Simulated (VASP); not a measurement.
Write the native input for VASP 6.6.1 that does the following.

| Property | Result |
| --- | --- |
| Task | relaxation of cell and atoms |
| Functional | PBE |
| Potentials or basis | VASP PAW PBE potentials, release 64 (Be, C) |
| Cutoff | 600 eV |
| k mesh | 21 × 21 × 12 |
| Occupations | gaussian, width 0.1 eV |
| Spin | no spin polarisation |
| Dipole correction | no |
| Further INCAR settings | ALGO = Normal; EDIFF = 1e-06; IBRION = 2; EDIFFG = -0.01; NSW = 80; ISIF = 3 |

The structure of BeC2 lies in POSCAR:

```
BeC2
1.0
    2.4729347066      0.0000000000      0.0000000000
   -1.2364673533      2.1416242778      0.0000000000
    0.0000000000      0.0000000000      3.6981436599
Be C
1 2
Direct
    0.0000000000      0.0000000000      0.5000000000
    0.6666666667      0.3333333333      0.9280748922
    0.3333333333      0.6666666667      0.0719251078
```

These files were run (other wordings do the same):

INCAR

```
  PREC = Accurate
  ENCUT = 600
  EDIFF = 1E-6
  ISMEAR = 0
  SIGMA = 0.1
  LREAL = False
  LASPH = True
  NELM = 80
  ALGO = Normal
  ISIF = 3
  LWAVE = False
  LCHARG = False
  GGA = PE
  IBRION = 2
  NSW = 80
  EDIFFG = -0.01
```

KPOINTS

```
regular mesh
0
Gamma
  21 21 12
```

Potentials or basis: VASP PAW PBE potentials, release 64 (Be, C).

The run is started by

```bash
$ cat potpaw_PBE.64/Be/POTCAR potpaw_PBE.64/C/POTCAR > POTCAR
$ mpirun -np 1 vasp_std > vasp.out
```

Results of the run:

```json
{"Relaxed volume": "6.52 Å³/atom", "Relaxed cell": "a = 2.471 Å, b = 2.471 Å, c = 3.698 Å, α = 90.00°, β = 90.00°, γ = 120.00°", "Space group after relaxing (to 0.1 Å)": "P-3m1 (No. 164)", "Energy gained by relaxing": "0.1 meV/atom", "Ionic steps": "4", "Pressure after relaxing": "0.0 GPa", "Largest force after relaxing": "0.005 eV/Å", "Band gap on the k mesh": "zero (bands 5 and 6 overlap by 0.42 eV)"}
```

Run time: 2.8 min on 1 thread of Intel(R) Xeon(R) Platinum 8259CL CPU @ 2.50GHz (Skylake/Cascade Lake), on a shared host, peak memory 0.23 GiB.
